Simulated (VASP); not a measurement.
# Ga2PdS2 (P6/mmm) in VASP: notebook, part 2 of 2

VASP 6.6.1. Earlier steps stand in the parts before.

### Step 3. Single point, PBE

File INCAR:

```
SYSTEM = Ga2PdS2
PREC     = Accurate       ! precision mode
ENCUT    = 500            ! plane-wave cutoff, eV
EDIFF    = 1E-6           ! SCF threshold, eV
ISMEAR   = 0              ! smearing method
SIGMA    = 0.15           ! smearing width, eV
LREAL    = .FALSE.        ! projectors in reciprocal space
LASPH    = .TRUE.         ! aspherical terms in the spheres
NELM     = 120            ! most SCF steps
ALGO     = Normal         ! electronic algorithm
ISIF     = 2              ! what is computed and relaxed
LWAVE    = .FALSE.        ! write WAVECAR
LCHARG   = .FALSE.        ! write CHGCAR
GGA      = PE             ! functional
NBANDS   = 32             ! bands
GGA_COMPAT= .FALSE.
```

File KPOINTS:

```
Automatic mesh
0
G
  3 3 2
  0 0 0
```

File POSCAR:

```
Ga2PdS2
1.0
    4.7242277111     -0.0000000030      0.0000000000
   -2.3621138530      4.0913012126      0.0000000000
    0.0000000000      0.0000000000      6.7960188582
Ga Pd S
2 1 2
Direct
    0.3333333333      0.6666666667      0.5000000000
    0.6666666667      0.3333333333      0.5000000000
    0.0000000000      0.0000000000      0.5000000000
    0.0000000000      0.0000000000      0.1486822736
    0.0000000000      0.0000000000      0.8513177264
```

Potentials or basis: VASP PAW PBE potentials, release 64 (Ga_d, Pd, S).

On the command line:

```console
$ cat potpaw_PBE.64/Ga_d/POTCAR potpaw_PBE.64/Pd/POTCAR potpaw_PBE.64/S/POTCAR > POTCAR
$ mpirun -np 1 vasp_std > vasp.out
```

OUTCAR:

```text
SYSTEM = Ga2PdS2
   PREC = Accurate
   ENCUT = 500
   EDIFF = 1E-6
   ISMEAR = 0
   LREAL = .FALSE.
   LASPH = .TRUE.
   NELM = 120
   ISIF = 2
   GGA = PE

 ion  position               nearest neighbor table
   1  0.333  0.667  0.500-   2 2.73   2 2.73   3 2.73   3 2.73   3 2.73   2 2.73
   2  0.667  0.333  0.500-   1 2.73   1 2.73   3 2.73   3 2.73   3 2.73   1 2.73
   3  0.000  0.000  0.500-   4 2.39   5 2.39   1 2.73   2 2.73   2 2.73   1 2.73   2 2.73   1 2.73

   4  0.000  0.000  0.149-   5 2.02   3 2.39
   5  0.000  0.000  0.851-   4 2.02   3 2.39

  LATTYP: Found a hexagonal cell.
 ALAT       =     4.7242277111
 C/A-ratio  =     1.4385459960

  Lattice vectors:

 A1 = (   4.7242277111,  -0.0000000030,   0.0000000000)
 A2 = (  -2.3621138530,   4.0913012126,   0.0000000000)
 A3 = (   0.0000000000,   0.0000000000,   6.7960188582)

Analysis of symmetry for initial positions (statically):
=====================================================================
 Subroutine PRICEL returns:
 Original cell was already a primitive cell.

 Routine SETGRP: Setting up the symmetry group for a
[... 157 lines left out ...]

 val. band max:        2.5430844961   @ k =   0.3333   0.3333   0.0000
 cond. band min:       2.9237479087   @ k =   0.3333  -0.0000   0.0000
 fundamental gap:      0.3806634125
 Fermi energy:         2.6444272734

 k-point     1 :       0.0000    0.0000    0.0000
  band No.  band energies     occupation
      1     -12.2767      2.00000
      2     -12.1915      2.00000
      3     -12.0824      2.00000
      4     -12.0824      2.00000
      5     -12.0092      2.00000
      6     -12.0092      2.00000
[... 199 lines left out ...]
     31      10.0876      0.00000
     32      10.3837      0.00000

------------------------ aborting loop because EDIFF is reached ----------------------------------------

  FORCE on cell =-STRESS in cart. coord.  units (eV):
  Direction    XX          YY          ZZ          XY          YZ          ZX
  --------------------------------------------------------------------------------------
  -------------------------------------------------------------------------------------
  Total       -0.0519683     -0.0519683     -0.1050572      0.0000000      0.0000000     -0.0000000
  in kB       -0.6338735     -0.6338735     -1.2814142      0.0000000      0.0000000     -0.0000000
  external PRESSURE =      -0.8497204 kB  Pullay stress =       0.0000000 kB

 VOLUME and BASIS-vectors are now :
 -----------------------------------------------------------------------------
  energy-cutoff  :      500.00
  volume of cell :      131.36
      direct lattice vectors                 reciprocal lattice vectors
     4.724227711 -0.000000003  0.000000000     0.211674809  0.122210508  0.000000000
    -2.362113853  4.091301213  0.000000000     0.000000000  0.244421016  0.000000000
     0.000000000  0.000000000  6.796018858     0.000000000  0.000000000  0.147144971

 POSITION                                       TOTAL-FORCE (eV/Angst)
 -----------------------------------------------------------------------------------
      0.00000      2.72753      3.39801        -0.000000      0.000000      0.000000
      2.36211      1.36377      3.39801         0.000000      0.000000      0.000000
      0.00000      0.00000      3.39801        -0.000000     -0.000000      0.000000
      0.00000      0.00000      1.01045        -0.000000     -0.000000     -0.158105
      0.00000      0.00000      5.78557        -0.000000     -0.000000      0.158105
 -----------------------------------------------------------------------------------
    total drift:                                0.000000      0.000000     -0.000000

  FREE ENERGIE OF THE ION-ELECTRON SYSTEM (eV)
  ---------------------------------------------------
  free  energy   TOTEN  =       -18.3414084204 eV

  energy  without entropy=      -18.3199275900  energy(sigma->0) =      -18.33066801
```

OSZICAR:

```text
N       E                     dE             d eps       ncg     rms          rms(c)
DAV:   1     0.380450384982E+03    0.38045E+03   -0.21579E+04   416   0.190E+03
DAV:   2     0.279959198335E+02   -0.35245E+03   -0.33373E+03   424   0.512E+02
DAV:   3    -0.167506902162E+02   -0.44747E+02   -0.43414E+02   472   0.131E+02
DAV:   4    -0.186609162432E+02   -0.19102E+01   -0.19027E+01   480   0.309E+01
DAV:   5    -0.187040326487E+02   -0.43116E-01   -0.43061E-01   496   0.397E+00    0.147E+01
DAV:   6    -0.185594665793E+02    0.14457E+00   -0.19799E+00   448   0.108E+01    0.956E+00
DAV:   7    -0.184266997361E+02    0.13277E+00   -0.93812E-01   504   0.934E+00    0.483E+00
DAV:   8    -0.183377254135E+02    0.88974E-01   -0.26277E-01   456   0.416E+00    0.296E-01
DAV:   9    -0.183399922200E+02   -0.22668E-02   -0.24827E-02   472   0.908E-01    0.207E-01
DAV:  10    -0.183410951416E+02   -0.11029E-02   -0.15949E-03   456   0.324E-01    0.757E-02
DAV:  11    -0.183413634008E+02   -0.26826E-03   -0.32474E-04   448   0.128E-01    0.294E-02
DAV:  12    -0.183414011194E+02   -0.37719E-04   -0.46628E-05   456   0.465E-02    0.111E-02
DAV:  13    -0.183414074991E+02   -0.63797E-05   -0.11464E-05   448   0.187E-02    0.563E-03
DAV:  14    -0.183414084204E+02   -0.92127E-06   -0.11542E-06   328   0.646E-03
   1 F= -.18341408E+02 E0= -.18330668E+02  d E =-.214808E-01
```

stdout:

```text
POSCAR found type information on POSCAR GaPdS
 POSCAR found :  3 types and       5 ions
 scaLAPACK will be used
 LDA part: xc-table for (Slater+PW92), standard interpolation
 POSCAR, INCAR and KPOINTS ok, starting setup
 FFT: planning ... GRIDC
 FFT: planning ... GRID_SOFT
 FFT: planning ... GRID
 WAVECAR not read
 entering main loop
```

Run time: 27 s. Hardware: 1 thread of Intel Xeon 8481C, shared host; peak memory 0.25 GiB.

Results:

| Quantity | Value |
| --- | --- |
| Free energy | -18.3414 eV |
| Pressure | -0.1 GPa |
| Largest force | 0.158 eV/Å |
| Band gap on the k mesh | zero (bands 24 and 25 overlap by 0.68 eV) |

Forces in eV/Å, atoms in the order of the input:
```
Ga   0.000  0.000  0.000
Ga   0.000  0.000  0.000
Pd   0.000  0.000  0.000
S    0.000  0.000 -0.158
S    0.000  0.000  0.158
```

Levels at points of the mesh, in eV from the Fermi level:
| k point | band 20 | band 21 | band 22 | band 23 | band 24 | band 25 | band 26 | band 27 | band 28 | band 29 |
| --- | --- | --- | --- | --- | --- | --- | --- | --- | --- | --- |
| (0.00, 0.00, 0.00) | -3.16 | -0.53 | -0.20 | -0.11 | 0.36 | 0.36 | 2.50 | 2.50 | 2.69 | 2.69 |
| (0.00, 0.00, 0.50) | -2.00 | -2.00 | -0.83 | -0.83 | -0.52 | 0.49 | 2.52 | 2.52 | 3.14 | 3.51 |

Caveat: the k points lie up to 0.51 Å⁻¹ apart, too coarse for converged energies and pressures of a metal.

### Step 4. Single point, PBE

This run uses another cell than the first one, of 24.15 Å³/atom.

File INCAR:

```
SYSTEM = Ga2PdS2
PREC = Accurate ; ENCUT = 500
EDIFF = 1E-6 ; ISMEAR = 0
SIGMA = 0.15 ; LREAL = .False.
LASPH = .True. ; NELM = 120
ALGO = Normal ; ISIF = 2
LWAVE = .False. ; LCHARG = .True.
GGA = PE ; LELF = .True.
LVHAR = .True. ; NBANDS = 32
GGA_COMPAT = .False.
```

File KPOINTS:

```
regular mesh
0
Gamma
  3 3 2
  0 0 0
```

File POSCAR:

```
Ga2PdS2
1.0
    4.2544326727      0.0000000000      0.0000000000
   -2.1272163364      3.6844467733      0.0000000000
    0.0000000000      0.0000000000      7.7046003316
Ga Pd S
2 1 2
Direct
    0.3333333333      0.6666666667      0.5000000000
    0.6666666667      0.3333333333      0.5000000000
    0.0000000000      0.0000000000      0.0000000000
    0.0000000000      0.0000000000      0.2867417251
    0.0000000000      0.0000000000      0.7132582749
```

On the command line:

```console
$ cat potpaw_PBE.64/Ga_d/POTCAR potpaw_PBE.64/Pd/POTCAR potpaw_PBE.64/S/POTCAR > POTCAR
$ mpirun -np 1 vasp_std > vasp.out
```

Wall time 19 s (1 thread of Intel Xeon 8481C, shared host); peak memory 0.24 GiB.

Results (log left out):

```yaml
Free_energy: -18.2495 eV
Pressure: 0.2 GPa
Largest_force: 0.006 eV/Å
Band_gap_on_the_k_mesh: zero (bands 24 and 25 overlap by 1.30 eV)
```

Forces on the atoms (eV/Å):
```
Ga   0.000  0.000  0.000
Ga   0.000  0.000  0.000
Pd   0.000  0.000  0.000
S    0.000  0.000 -0.006
S    0.000  0.000  0.006
```

Stress tensor (GPa, compression positive):
```
0.19 0.00 0.00
0.00 0.19 0.00
0.00 0.00 0.34
```

Levels at points of the mesh, in eV from the Fermi level:
```csv
k point,band 20,band 21,band 22,band 23,band 24,band 25,band 26,band 27,band 28,band 29
"(0.00, 0.00, 0.00)",-1.39,-1.08,-1.08,0.00,0.00,0.39,0.39,1.49,1.55,4.30
"(0.00, 0.00, 0.50)",-1.18,-1.07,-1.07,-0.71,-0.71,0.38,0.38,1.35,1.55,5.97
```

Caveat: the k points lie up to 0.57 Å⁻¹ apart, too coarse for converged energies and pressures of a metal.

### Step 5. The runs side by side

```tsv
cell	gap on the mesh (eV)	pressure (GPa)	largest force (eV/Å)
a = 4.714, b = 4.714, c = 6.812 Å, angles 90.0, 90.0, 120.0°, 5 atoms, atomic positions A	none	0.0	0.06
a = 4.724, b = 4.724, c = 6.796 Å, angles 90.0, 90.0, 120.0°, 5 atoms, atomic positions B	none	-0.1	0.16
a = 4.254, b = 4.254, c = 7.705 Å, angles 90.0, 90.0, 120.0°, 5 atoms, atomic positions C	none	0.2	0.01
```

Alike in all rows: task single point; level PBE; potentials or basis VASP PAW PBE potentials, release 64 (Ga_d, Pd, S); no spin polarisation; k mesh 3 × 3 × 2; cutoff (eV) 500; smearing gaussian 0.15 eV.

Caveats: all runs use coarse meshes.

Absolute energies hang on the potentials; compare differences alone.

The gap in the log of VASP goes by the Fermi energy; the results here count the filled bands.